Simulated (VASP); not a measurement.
# Ge (I4_1/amd) in VASP: a series of runs

Runs on Ge. Level: PBEsol. Tasks: relaxation of cell and atoms.

Program: VASP 6.6.1. These are calculated values, not measurements. Logs are shortened: lines on timing, memory, paths and dates and some standing lists are left out, and cuts for length are marked.

### Step 1. The cell of the first run

The structure is tetragonal, space group I4_1/amd (No. 141). The conventional cell has a = 5.149 Å, b = 5.149 Å, c = 2.795 Å, α = 90.00°, β = 90.00°, γ = 90.00°. Ge (site symmetry -4m2) has 10 Ge at 2.67 to 3.32 Å within 3.5 Å.

### Step 2. Relaxation of cell and atoms, PBEsol, target pressure 13.3 GPa, at which the enthalpy is minimised

Input file INCAR:

```
  PREC = Accurate
  ENCUT = 500
  EDIFF = 1E-7
  ISMEAR = 0
  SIGMA = 0.1
  LREAL = F
  LASPH = T
  NELM = 120
  ALGO = Normal
  ISIF = 3
  LWAVE = F
  LCHARG = F
  GGA = PS
  IBRION = 2
  NSW = 100
  EDIFFG = -0.002
  PSTRESS = 133.0
  GGA_COMPAT = F
  NELMIN = 4
```

Input file KPOINTS:

```
Automatic mesh
0
Gamma
  16 16 16
```

Input file POSCAR:

```
Ge
1.0
   -2.5744897190      2.5744897190      1.3974126432
    2.5744897190     -2.5744897190      1.3974126432
    2.5744897190      2.5744897190     -1.3974126432
Ge
2
Direct
    0.2500000000      0.7500000000      0.5000000000
    0.5000000000      0.5000000000      0.0000000000
```

Potentials or basis: VASP PAW PBE potentials, release 64 (Ge_d).

Launch:

```
cat potpaw_PBE.64/Ge_d/POTCAR > POTCAR
mpirun -np 1 vasp_std > vasp.out
```

OUTCAR:

```text
PREC = Accurate
   ENCUT = 500
   EDIFF = 1E-7
   ISMEAR = 0
   LREAL = F
   LASPH = T
   NELM = 120
   ISIF = 3
   GGA = PS
   IBRION = 2
   NSW = 100
   EDIFFG = -0.002
   PSTRESS = 133.0
   NELMIN = 4

 ion  position               nearest neighbor table
   1  0.250  0.750  0.500-   2 2.67   2 2.67   2 2.67   2 2.67
   2  0.500  0.500  0.000-   1 2.67   1 2.67   1 2.67   1 2.67

  LATTYP: Found a body centered tetragonal cell.
 ALAT       =     5.1489794380
 C/A-ratio  =     0.5427920853

  Lattice vectors:

 A1 = (  -2.5744897190,   2.5744897190,   1.3974126432)
 A2 = (   2.5744897190,  -2.5744897190,   1.3974126432)
 A3 = (   2.5744897190,   2.5744897190,  -1.3974126432)

Analysis of symmetry for initial positions (statically):
=====================================================================
 Subroutine PRICEL returns:
 Original cell was already a primitive cell.

 Routine SETGRP: Setting up the symmetry group for a
 body centered tetragonal supercell.

 Subroutine GETGRP returns: Found 16 space group operations
 (whereof  8 operations were pure point group operations)
 out of a pool of 16 trial point group operations.

The static configuration has the point symmetry D_2d.
 The point group associated with its full space group is D_4h.

Analysis of symmetry for dynamics (positions and initial velocities):
=====================================================================
 Subroutine PRICEL returns:
 Original cell was already a primitive cell.

 Routine SETGRP: Setting up the symmetry group for a
 body centered tetragonal supercell.

 Subroutine GETGRP returns: Found 16 space group operations
 (whereof  8 operations were pure point group operations)
 out of a pool of 16 trial point group operations.

The dynamic configuration has the point symmetry D_2d.
 The point group associated with its full space group is D_4h.

 Subroutine INISYM returns: Found 16 space group operations
 (whereof  8 operations are pure point group operations),
 and found     1 'primitive' translations

----------------------------------------------------------------------------------------

                                     Primitive cell

  volume of cell :      37.0482

  direct lattice vectors                    reciprocal lattice vectors
    -2.574489719  2.574489719  1.397412643     0.000000000  0.194213244  0.357804119
     2.574489719 -2.574489719  1.397412643     0.194213244  0.000000000  0.357804119
     2.574489719  2.574489719 -1.397412643     0.194213244  0.194213244  0.000000000

  length of vectors
     3.899840602  3.899840602  3.899840602     0.407114937  0.407114937  0.274659004

  position of ions in fractional coordinates (direct lattice)
     0.250000000  0.750000000  0.500000000
     0.500000000  0.500000000  0.000000000

  ion indices of the primitive-cell ions
   primitive index   ion index
                 1           1
                 2           2

----------------------------------------------------------------------------------------

 KPOINTS: Automatic mesh

Automatic generation of k-mesh.
 Grid dimensions read from file:
 generate k-points for:   16   16   16

 Generating k-lattice:

  Cartesian coordinates                     Fractional coordinates (reciprocal lattice)
     0.000000000  0.012138328  0.022362757     0.062500000  0.000000000  0.000000000
     0.012138328  0.000000000  0.022362757     0.000000000  0.062500000  0.000000000
     0.012138328  0.012138328  0.000000000     0.000000000  0.000000000  0.062500000

  Length of vectors
     0.025444684  0.025444684  0.017166188

  Shift w.r.t. Gamma in fractional coordinates (k-lattice)
     0.000000000  0.000000000  0.000000000

 Subroutine IBZKPT returns following result:
 ===========================================

 Found    349 irreducible k-points:

 Following reciprocal coordinates:
            Coordinates               Weight
  0.000000  0.000000  0.000000      1.000000
  0.062500  0.000000 -0.000000      8.000000
  0.125000  0.000000 -0.000000      8.000000
  0.187500  0.000000  0.000000      8.000000
  0.250000  0.000000 -0.000000      8.000000
  0.312500  0.000000  0.000000      8.000000
[... 16 lines left out ...]
 -0.125000  0.062500 -0.000000     16.000000
 -0.062500  0.062500  0.000000      4.000000
 [... further k-points ...]
   k-points           NKPTS =    349   k-points in BZ     NKDIM =    349   number of bands    NBANDS=     18
   number of dos      NEDOS =    301   number of ions     NIONS =      2
   total plane-waves  NPLWV =  21952
   dimension x,y,z NGX =    28 NGY =   28 NGZ =   28
   dimension x,y,z NGXF=    56 NGYF=   56 NGZF=   56
   ions per type =               2
   NGX,Y,Z   is equivalent  to a cutoff of  11.94, 11.94, 11.94 a.u.
   NGXF,Y,Z  is equivalent  to a cutoff of  23.87, 23.87, 23.87 a.u.
 SYSTEM =  unknown system
   PREC   = accura    normal or accurate (medium, high low for compatibility)
   ISTART =      0    job   : 0-new  1-cont  2-samecut
   ICHARG =      2    charge: 1-file 2-atom 10-const
   ISPIN  =      1    spin polarized calculation?
   LNONCOLLINEAR =      F non collinear calculations
   LSORBIT =      F    spin-orbit coupling
   LASPH  =      T    aspherical Exc in radial PAW
   ENCUT  =  500.0 eV  36.75 Ry    6.06 a.u.   7.11  7.11  7.11*2*pi/ulx,y,z
   NELM   =    120;   NELMIN=  4; NELMDL= -5     # of ELM steps
   EDIFF  = 0.1E-06   stopping-criterion for ELM
   LREAL  =      F    real-space projection
   EDIFFG = -.2E-02   stopping-criterion for IOM
   NSW    =    100    number of steps for IOM
   IBRION =      2    ionic relax: 0-MD 1-quasi-New 2-CG
   NFREE  =      1    steps in history (QN), initial steepest desc. (CG)
   ISIF   =      3    stress and relaxation
   ISYM   =      2    0-nonsym 1-usesym 2-fastsym
   POTIM  = 0.5000    time-step for ionic-motion
   TEBEG  =    0.0;   TEEND  =   0.0 temperature during run
   PSTRESS=  133.0 pullay stress
   NELECT =      28.0000    total number of electrons
   NUPDOWN=      -1.0000    fix difference up-down
   EMIN   =  10.00;   EMAX   =-10.00  energy-range for DOS
   EFERMI =   0.00;   METHOD = LEGACY
   ISMEAR =     0;   SIGMA  =   0.10  broadening in eV -4-tet -1-fermi 0-gaus
   EFERMI_NEDOS =   21; number of points for ismear=-14 and -15
   IALGO  =     38    algorithm
   IMIX   =      4    mixing-type and parameters
     AMIX     =   0.40;   BMIX     =  1.00
     AMIX_MAG =   1.60;   BMIX_MAG =  1.00
  volume/ion in A,a.u.               =      18.52       125.01
  Fermi-wavevector in a.u.,A,eV,Ry     =   1.491209  2.817976 30.255333  2.223704
  Thomas-Fermi vector in A             =   2.603893
   LORBIT       =      0    0 simple, 1 ext, 2 COOP (PROOUT), +10 PAW based schemes
   GGA     = PS    functional components
   LHFCALC =     F    Hartree Fock is set to
   AEXX    =    0.0000 exact exchange contribution
   IVDW    =     0    specifies the selected vdW correction
   LEPSILON=     F    determine dielectric tensor
   LRPA    =     F    only Hartree local field effects (RPA)
 conjugate gradient relaxation of ions
 non-spin polarized calculation
 Gauss-broadening in eV      SIGMA  =   0.10
  energy-cutoff  :      500.00
  volume of cell :       37.05
 maximum number of plane-waves:       960
   NGX = 15   NGY = 15   NGZ = 15

--------------------------------------- Ionic step        1  -------------------------------------------

 number of electron      28.0000030 magnetization

 Free energy of the ion-electron system (eV)
  ---------------------------------------------------
  ext. energy  EPLUGINS =         0.00000000
  ---------------------------------------------------
  free energy    TOTEN  =        -9.54038037 eV

  energy without entropy =       -9.53711499  energy(sigma->0) =       -9.53874768

------------------------ aborting loop because EDIFF is reached ----------------------------------------

  FORCE on cell =-STRESS in cart. coord.  units (eV):
  Direction    XX          YY          ZZ          XY          YZ          ZX
  --------------------------------------------------------------------------------------
  -------------------------------------------------------------------------------------
  Total       -0.2283587     -0.2283587     -0.1057966      0.0000000      0.0000000      0.0000000
  in kB       -9.8755472     -9.8755472     -4.5752542      0.0000000      0.0000000      0.0000000
  external PRESSURE =    -141.1087829 kB  Pullay stress =     133.0000000 kB
[... 289 lines left out ...]
  enthalpy is  TOTEN    =        -6.6930954303 eV   P V=        2.6903291501

--------------------------------------- Ionic step        9  -------------------------------------------

 number of electron      27.9999979 magnetization

 Free energy of the ion-electron system (eV)
  ---------------------------------------------------
  ext. energy  EPLUGINS =         0.00000000
  ---------------------------------------------------
  free energy    TOTEN  =        -9.38258008 eV

  energy without entropy =       -9.37912388  energy(sigma->0) =       -9.38085198

 E-fermi :   8.2582     XC(G=0): -12.1668

 val. band max:        8.2573978635   @ k =  -0.1875   0.1875   0.0625
 cond. band min:       8.2598748119   @ k =   0.5000   0.1250  -0.0000
 fundamental gap:      0.0024769485
 Fermi energy:         8.2582391198

 k-point     1 :       0.0000    0.0000    0.0000
  band No.  band energies     occupation
      1     -16.6011      2.00000
      2     -16.5320      2.00000
      3     -16.5014      2.00000
      4     -16.4916      2.00000
      5     -16.3291      2.00000
      6     -16.3291      2.00000
[... 10 lines left out ...]
     17      16.7543      0.00000
     18      17.5427      0.00000
[... 466 lines left out ...]
      2     -16.5326      2.00000
      3     -16.4985      2.00000
      4     -16.4933      2.00000
      5     -16.3304      2.00000
      6     -16.3276      2.00000
[... 10 lines left out ...]
     17      16.4672      0.00000
     18      17.7537      0.00000

 [... further k-points ...]

------------------------ aborting loop because EDIFF is reached ----------------------------------------

  FORCE on cell =-STRESS in cart. coord.  units (eV):
  Direction    XX          YY          ZZ          XY          YZ          ZX
  --------------------------------------------------------------------------------------
  -------------------------------------------------------------------------------------
  Total        2.6911126      2.6911126      2.6895697      0.0000000     -0.0000000      0.0000000
  in kB      133.0805887    133.0805887    133.0042900      0.0000000     -0.0000000      0.0000000
  external PRESSURE =       0.0551558 kB  Pullay stress =     133.0000000 kB
[... 17 lines left out ...]
  FREE ENERGIE OF THE ION-ELECTRON SYSTEM (eV)
  ---------------------------------------------------
  free  energy   TOTEN  =        -9.3825800781 eV

  energy  without entropy=       -9.3791238792  energy(sigma->0) =       -9.38085198

  enthalpy is  TOTEN    =        -6.6930971575 eV   P V=        2.6894829206

 reached required accuracy - stopping structural energy minimisation
```

It took 19 min on 1 thread of Oxide Virtual Turin-like, shared host; peak memory 0.28 GiB.

Results:

```yaml
Free_energy: -9.3826 eV
Relaxed_volume: 16.20 Å³/atom
Relaxed_cell: a = 3.731 Å, b = 3.731 Å, c = 3.731 Å, α = 97.36°, β = 97.36°, γ = 138.07°
Space_group_after_relaxing_to_0.1_Å: I4_1/amd (No. 141)
Energy_change_on_relaxing_the_run_minimises_the_enthalpy: +78.9 meV/atom
Ionic_steps: 9
Pressure_after_relaxing: 13.3 GPa
Band_gap_on_the_k_mesh: zero (bands 14 and 15 overlap by 6.19 eV)
```

The path:
```
step  energy change (eV)  largest force (eV/Å)  pressure (GPa)  volume (Å³)
   1              0.0000                0.0000           -0.81        37.05
   2              0.6299                0.0000           32.59        28.97
   3              0.1517                0.0000           12.99        32.47
   4              0.1589                0.0000           13.36        32.39
   5              0.1591                0.0000           13.35        32.38
   6              0.1592                0.0000           13.34        32.38
   7              0.1592                0.0000           13.35        32.38
   8              0.1570                0.0000           13.21        32.41
   9              0.1578                0.0000           13.31        32.40
```

Final structure:
```
CELL_PARAMETERS angstrom
-2.46328 2.46328 1.33488
2.46328 -2.46328 1.33488
2.46328 2.46328 -1.33488
ATOMIC_POSITIONS crystal
Ge 0.25000 0.75000 0.50000
Ge 0.50000 0.50000 0.00000
```

Caveat: the cell is relaxed towards a set pressure, so the run minimises the enthalpy, not the energy; the PAW data sets were made with another functional, which shifts forces and pressure a little.

### Step 3. Relaxation of cell and atoms, PBEsol, target pressure 13.3 GPa, at which the enthalpy is minimised

This run uses another cell than the first one, of 16.17 Å³/atom.

Input file INCAR:

```
  ALGO = Normal
  EDIFF = 1E-7
  EDIFFG = -0.001
  ENCUT = 500
  GGA = PS
  GGA_COMPAT = False
  IBRION = 2
  ISIF = 3
  ISMEAR = -1
  LASPH = True
  LCHARG = False
  LREAL = False
  LWAVE = False
  NELM = 120
  NELMIN = 4
  NSW = 80
  PREC = Accurate
  PSTRESS = 133.0
  SIGMA = 0.15
```

Input file KPOINTS:

```
k-points
0
Gamma
  18 18 18
```

Input file POSCAR:

```
Ge
1.0
   -2.4519778481      2.4519778481      1.3448606226
    2.4519778481     -2.4519778481      1.3448606226
    2.4519778481      2.4519778481     -1.3448606226
Ge
2
Direct
    0.2500000000      0.7500000000      0.5000000000
    0.5000000000      0.5000000000      0.0000000000
```

Potentials or basis: VASP PAW PBE potentials, release 64 (Ge_d).

Launch:

```
cat potpaw_PBE.64/Ge_d/POTCAR > POTCAR
mpirun -np 1 vasp_std > vasp.out
```

Wall time 22 min (1 thread of Oxide Virtual Turin-like, shared host); peak memory 0.3 GiB.

It converged, with:

* Free energy: -9.4008 eV
* Relaxed volume: 16.18 Å³/atom
* Relaxed cell: a = 3.723 Å, b = 3.723 Å, c = 3.723 Å, α = 97.47°, β = 97.47°, γ = 137.72°
* Space group after relaxing (to 0.1 Å): I4_1/amd (No. 141)
* Energy change on relaxing (the run minimises the enthalpy): -1.1 meV/atom
* Ionic steps: 12
* Pressure after relaxing: 13.3 GPa
* Band gap on the k mesh: zero (bands 14 and 15 overlap by 6.31 eV)

Step by step:
```
step  energy change (eV)  largest force (eV/Å)  pressure (GPa)  volume (Å³)
   1              0.0000                0.0000           13.35        32.34
   2             -0.0020                0.0000           13.31        32.36
   3             -0.0024                0.0000           13.32        32.37
   4             -0.0031                0.0000           13.26        32.38
   5             -0.0026                0.0000           13.27        32.37
   6             -0.0027                0.0000           13.28        32.37
   7             -0.0018                0.0000           13.36        32.36
   8             -0.0023                0.0000           13.29        32.37
   9             -0.0022                0.0000           13.35        32.37
  10             -0.0023                0.0000           13.27        32.37
  11             -0.0023                0.0000           13.32        32.37
  12             -0.0023                0.0000           13.30        32.37
```

Final structure:
```
Ge
1.0
    -2.45512    2.45512    1.34252
     2.45512   -2.45512    1.34252
     2.45512    2.45512   -1.34252
Ge
2
Direct
  0.25000 0.75000 0.50000
  0.50000 0.50000 0.00000
```

Levels at points of the mesh, in eV from the Fermi level:
| k point | band 12 | band 13 | band 14 | band 15 | band 16 | band 17 |
| --- | --- | --- | --- | --- | --- | --- |
| (0.00, 0.00, 0.00) | -3.50 | -2.73 | -2.73 | 2.95 | 8.60 | 8.60 |
| (0.50, 0.00, 0.00) | -7.10 | -2.43 | -2.35 | -1.70 | 2.22 | 4.04 |
| (0.50, 0.50, 0.00) | -11.48 | 0.60 | 0.60 | 2.31 | 2.31 | 8.21 |
| (0.50, 0.50, 0.50) | -9.30 | -6.88 | -6.88 | 6.56 | 6.56 | 12.81 |

Caveat: the cell is relaxed towards a set pressure, so the run minimises the enthalpy, not the energy; the PAW data sets were made with another functional, which shifts forces and pressure a little.
